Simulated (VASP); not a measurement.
Here is a VASP 6.6.1 calculation.

The input INCAR:

```
PREC = Accurate ; ENCUT = 520
EDIFF = 1E-6 ; ISMEAR = 0
SIGMA = 0.05 ; LREAL = Auto
LASPH = True ; NELM = 60
ALGO = Normal ; ISIF = 2
LWAVE = False ; LCHARG = False
GGA = PS ; NELECT = 174.0
NBANDS = 104
```

The input KPOINTS:

```
regular mesh
0
Gamma
  3 3 3
```

Contents of POSCAR:

```
W7S13
1.0
    4.7214102091      0.9086358184      6.3704647762
   -3.1476068061      3.6345432736      6.3704647762
   -1.5738034030     -4.5431790920      6.3704647762
W S
7 13
Direct
    0.9977449406      0.9977449406      0.9977449406
    0.2919130412      0.1360749710      0.5688631162
    0.1360748893      0.5688631731      0.2919130659
    0.4091154492      0.7179139255      0.8713973409
    0.5688631978      0.2919129843      0.1360749463
    0.8713972905      0.4091154701      0.7179139550
    0.7179139759      0.8713973200      0.4091154197
    0.7262169239      0.7262169239      0.7262169239
    0.0347957588      0.8944862824      0.3166958080
    0.8944862547      0.3166957616      0.0347958328
    0.1824327887      0.4538845752      0.6096548342
    0.3166956995      0.0347958960      0.8944862537
    0.6096548594      0.1824327509      0.4538845878
    0.4538845500      0.6096548720      0.1824327760
    0.8671568524      0.7241784178      0.1555526558
    0.7241784921      0.1555525540      0.8671568798
    0.0153842785      0.2912992767      0.4430044452
    0.1555525552      0.8671568493      0.7241785214
    0.4430045267      0.0153841326      0.2912993412
    0.2912993314      0.4430045004      0.0153841686
```

Potentials or basis: VASP PAW PBE potentials, release 64 (W_sv, S).

Run with:

```sh
$ cat potpaw_PBE.64/W_sv/POTCAR potpaw_PBE.64/S/POTCAR > POTCAR
$ mpirun -np 1 vasp_std > vasp.out
```

(1) What does it give for the largest force?

Results:

(1) 0.630 eV/Å.

Caveat: the cell carries a net charge on a neutralising background, which shifts energy and pressure; the PAW data sets were made with another functional, which shifts forces and pressure a little.

Time and hardware: the PBEsol single point behind this (20 atoms in its input) took 3.7 min on one MPI rank of Intel Xeon Platinum 8559C (Emerald Rapids). The host was shared, so the time is rough.
